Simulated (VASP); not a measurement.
# CmCl2 (Fm-3m) in VASP: single point with PBEsol

Aim: the single point of CmCl2 with PBEsol.

Everything below comes from runs of VASP 6.6.1. Logs are shortened: lines on timing, memory, paths and dates and some standing lists are left out, and cuts for length are marked.

## (1) The cell of the first run

The structure is cubic, space group Fm-3m (No. 225). Conventional cell: a = 6.645 Å, b = 6.645 Å, c = 6.645 Å, α = 90.00°, β = 90.00°, γ = 90.00°. Within 3.8 Å of Cm (site symmetry m-3m) lie 8 Cl at 2.88 Å. Within 3.8 Å of Cl (site symmetry -43m) lie 4 Cm at 2.88 Å and 6 Cl at 3.32 Å.

## (2) Single point, PBEsol, collinear spin

POSCAR reads:

```
CmCl2
1.0
    0.0000000000      3.3222889198      3.3222889198
    3.3222889198      0.0000000000      3.3222889198
    3.3222889198      3.3222889198      0.0000000000
Cm Cl
1 2
Direct
    0.0000000000      0.0000000000      0.0000000000
    0.2500000000      0.2500000000      0.2500000000
    0.7500000000      0.7500000000      0.7500000000
```

INCAR.step1 reads:

```
PREC = Accurate
ENCUT = 520
EDIFF = 1E-6
ISMEAR = 0
SIGMA = 0.05
LREAL = F
LASPH = T
NELM = 150
ALGO = Normal
ISIF = 2
LWAVE = F
LCHARG = T
ISPIN = 2
MAGMOM = 6.79 0 0
LMAXMIX = 6
GGA = PS
NBANDS = 27
```

KPOINTS.step1 reads:

```
regular mesh
0
Gamma
  8 8 8
```

INCAR.step2 reads:

```
PREC = Accurate
ENCUT = 520
EDIFF = 1E-6
ISMEAR = -5
SIGMA = 0.05
LREAL = F
LASPH = T
NELM = 150
ALGO = Normal
ISIF = 2
LWAVE = F
LCHARG = F
ISPIN = 2
MAGMOM = 6.79 0 0
LORBIT = 10
LMAXMIX = 6
GGA = PS
NBANDS = 27
NEDOS = 2001
ICHARG = 11
```

KPOINTS.step2 reads:

```
regular mesh
0
Gamma
  12 12 12
```

Potentials or basis: VASP PAW PBE potentials, release 64 (Cm, Cl).

Run with:

```console
cat potpaw_PBE.64/Cm/POTCAR potpaw_PBE.64/Cl/POTCAR > POTCAR
cp INCAR.step1 INCAR
cp KPOINTS.step1 KPOINTS
mpirun -np 1 vasp_std > vasp.out
cp INCAR.step2 INCAR
cp KPOINTS.step2 KPOINTS
mpirun -np 1 vasp_std > vasp.out
```

OUTCAR:

```text
PREC = Accurate
   ENCUT = 520
   EDIFF = 1E-6
   ISMEAR = -5
   LREAL = F
   LASPH = T
   NELM = 150
   ISIF = 2
   ISPIN = 2
   LORBIT = 10
   GGA = PS
   ICHARG = 11

 ion  position               nearest neighbor table
   1  0.000  0.000  0.000-   3 2.88   3 2.88   3 2.88   2 2.88   3 2.88   2 2.88   2 2.88   2 2.88

   2  0.250  0.250  0.250-   1 2.88   1 2.88   1 2.88   1 2.88
   3  0.750  0.750  0.750-   1 2.88   1 2.88   1 2.88   1 2.88

  LATTYP: Found a face centered cubic cell.
 ALAT       =     6.6445778396

  Lattice vectors:

 A1 = (   0.0000000000,   3.3222889198,   3.3222889198)
 A2 = (   3.3222889198,   0.0000000000,   3.3222889198)
 A3 = (   3.3222889198,   3.3222889198,   0.0000000000)

Analysis of symmetry for initial positions (statically):
=====================================================================
 Subroutine PRICEL returns:
 Original cell was already a primitive cell.

 Routine SETGRP: Setting up the symmetry group for a
 face centered cubic supercell.

 Subroutine GETGRP returns: Found 48 space group operations
 (whereof 48 operations were pure point group operations)
 out of a pool of 48 trial point group operations.

The static configuration has the point symmetry O_h .

Analysis of symmetry for dynamics (positions and initial velocities):
=====================================================================
 Subroutine PRICEL returns:
 Original cell was already a primitive cell.

 Routine SETGRP: Setting up the symmetry group for a
 face centered cubic supercell.

 Subroutine GETGRP returns: Found 48 space group operations
 (whereof 48 operations were pure point group operations)
 out of a pool of 48 trial point group operations.

The dynamic configuration has the point symmetry O_h .

Analysis of structural, dynamic, and magnetic symmetry:
=====================================================================
 Subroutine PRICEL returns:
 Original cell was already a primitive cell.

 Routine SETGRP: Setting up the symmetry group for a
 face centered cubic supercell.

 Subroutine GETGRP returns: Found 48 space group operations
 (whereof 48 operations were pure point group operations)
 out of a pool of 48 trial point group operations.

The overall configuration has the point symmetry O_h .

 Subroutine INISYM returns: Found 48 space group operations
 (whereof 48 operations are pure point group operations),
 and found     1 'primitive' translations
[... 122 lines left out ...]
  Thomas-Fermi vector in A             =   2.376070
   LORBIT       =     10    0 simple, 1 ext, 2 COOP (PROOUT), +10 PAW based schemes
   GGA     = PS    functional components
   LHFCALC =     F    Hartree Fock is set to
   AEXX    =    0.0000 exact exchange contribution
   IVDW    =     0    specifies the selected vdW correction
   LEPSILON=     F    determine dielectric tensor
   LRPA    =     F    only Hartree local field effects (RPA)
 spin polarized calculation
 Fermi weights with tetrahedron method with Bloechl corrections
  energy-cutoff  :      520.00
  volume of cell :       73.34
 maximum number of plane-waves:      1996

 number of electron      32.0000004 magnetization       6.5167663

 Free energy of the ion-electron system (eV)
  ---------------------------------------------------
  ext. energy  EPLUGINS =         0.00000000
  ---------------------------------------------------
  free energy    TOTEN  =       -27.22513336 eV

  energy without entropy =      -27.22513336  energy(sigma->0) =      -27.22513336

 E-fermi :   8.4027     XC(G=0):  -9.9820

 val. band max:        8.3977371288   @ k =   0.3333   0.0000   0.0000
 cond. band min:       8.3093717203   @ k =   0.0833   0.0000   0.0000
 fundamental gap:     -0.0883654085
 Fermi energy:         8.4027174011

 spin component 1

 k-point     1 :       0.0000    0.0000    0.0000
  band No.  band energies     occupation
      1     -44.3547      1.00000
      2     -14.5248      1.00000
      3     -14.5248      1.00000
      4     -14.5248      1.00000
      5     -10.6034      1.00000
      6      -9.3091      1.00000
[... 709 lines left out ...]
     26      12.5678      0.00000
     27      15.5022      0.00000

 [... further k-points ...]

 spin component 2

 k-point     1 :       0.0000    0.0000    0.0000
  band No.  band energies     occupation
      1     -40.9603      1.00000
      2     -12.0775      1.00000
      3     -12.0775      1.00000
      4     -12.0775      1.00000
      5     -10.5742      1.00000
      6      -9.3115      1.00000
[... 709 lines left out ...]
     26      13.0477      0.00000
     27      15.9448      0.00000

 [... further k-points ...]

------------------------ aborting loop because EDIFF is reached ----------------------------------------

  FORCE on cell =-STRESS in cart. coord.  units (eV):
  Direction    XX          YY          ZZ          XY          YZ          ZX
  --------------------------------------------------------------------------------------
  -------------------------------------------------------------------------------------
  Total       -0.7814346     -0.7814346     -0.7814346      0.0000000      0.0000000     -0.0000000
  in kB      -17.0710814    -17.0710814    -17.0710814      0.0000000      0.0000000     -0.0000000
  external PRESSURE =     -17.0710814 kB  Pullay stress =       0.0000000 kB

 VOLUME and BASIS-vectors are now :
 -----------------------------------------------------------------------------
  energy-cutoff  :      520.00
  volume of cell :       73.34
      direct lattice vectors                 reciprocal lattice vectors
     0.000000000  3.322288920  3.322288920    -0.150498651  0.150498651  0.150498651
     3.322288920  0.000000000  3.322288920     0.150498651 -0.150498651  0.150498651
     3.322288920  3.322288920  0.000000000     0.150498651  0.150498651 -0.150498651

 POSITION                                       TOTAL-FORCE (eV/Angst)
 -----------------------------------------------------------------------------------
      0.00000      0.00000      0.00000        -0.000000      0.000000     -0.000000
      1.66114      1.66114      1.66114        -0.000000     -0.000000     -0.000000
      4.98343      4.98343      4.98343         0.000000      0.000000      0.000000
 -----------------------------------------------------------------------------------
    total drift:                               -0.000000      0.000000      0.000000

  FREE ENERGIE OF THE ION-ELECTRON SYSTEM (eV)
  ---------------------------------------------------
  free  energy   TOTEN  =       -27.2251333633 eV

  energy  without entropy=      -27.2251333633  energy(sigma->0) =      -27.22513336

 total charge

# of ion       s       p       d       f       tot
--------------------------------------------------
    1        2.122   6.277   0.488   7.392  16.279
    2        1.585   3.526   0.000   0.000   5.111
    3        1.585   3.526   0.000   0.000   5.111
--------------------------------------------------
tot          5.292  13.329   0.488   7.392  26.501

 magnetization (x)

# of ion       s       p       d       f       tot
--------------------------------------------------
    1        0.026  -0.113   0.082   6.318   6.313
    2        0.001  -0.013   0.000   0.000  -0.012
    3        0.001  -0.013   0.000   0.000  -0.012
--------------------------------------------------
tot          0.028  -0.138   0.082   6.318   6.290
```

OUTCAR.step1:

```text
PREC = Accurate
   ENCUT = 520
   EDIFF = 1E-6
   ISMEAR = 0
   LREAL = F
[... 1687 lines left out ...]
      0.00000      0.00000      0.00000        -0.000000     -0.000000     -0.000000
      1.66114      1.66114      1.66114        -0.000000     -0.000000     -0.000000
      4.98343      4.98343      4.98343         0.000000      0.000000      0.000000
 -----------------------------------------------------------------------------------
    total drift:                               -0.000000      0.000000      0.000000

  FREE ENERGIE OF THE ION-ELECTRON SYSTEM (eV)
  ---------------------------------------------------
  free  energy   TOTEN  =       -27.2279671099 eV

  energy  without entropy=      -27.2251797206  energy(sigma->0) =      -27.22657342
```

Run time: 5.4 min. Hardware: 1 thread of Intel Xeon Platinum 8488C (Sapphire Rapids), shared host; peak memory 0.39 GiB.

Results:

```yaml
Net_moment: 6.52 μB per cell
Site_moments: Cm +6.31; Cl -0.01 μB
Valence_electrons_inside_the_program's_atomic_spheres: Cm 16.28; Cl 5.11
```

Caveat: the magnetic or orbital state may not be the lowest; the PAW data sets were made with another functional, which shifts forces and pressure a little; spin-orbit coupling is left out, which moves the levels of the heavy elements.
